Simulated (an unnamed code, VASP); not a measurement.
# One calculation of Li2O, two programs

```xyz
3
Lattice="0.0000 2.3050 2.3050 2.3050 0.0000 2.3050 2.3050 2.3050 0.0000" Properties=species:S:1:pos:R:3 pbc="T T T"
Li    1.1525    1.1525    1.1525
Li    3.4575    3.4575    3.4575
O     0.0000    0.0000    0.0000
```

Alike in both runs: task single point; functional PBEsol; k mesh 4 × 4 × 4; no spin polarisation.

|  | VASP | unnamed code |
| --- | --- | --- |
| version | VASP 6.6.1 | unnamed code |
| potentials or method | VASP PAW PBE potentials, release 64 (Li_sv, O), cutoff 750 eV | plane waves, PAW |
| occupations | gaussian, width 0.01 eV | fixed |
| valence electrons in the cell | 12 | 12 |

|  | VASP | unnamed code | unnamed code less VASP |
| --- | --- | --- | --- |
| gap on the k mesh at the Fermi level (eV) | 4.83 | 4.84 | +0.010 |

VASP's potentials were made for PBE, not for PBEsol.

The k mesh is coarse, so the values compare programs but aren't converged.
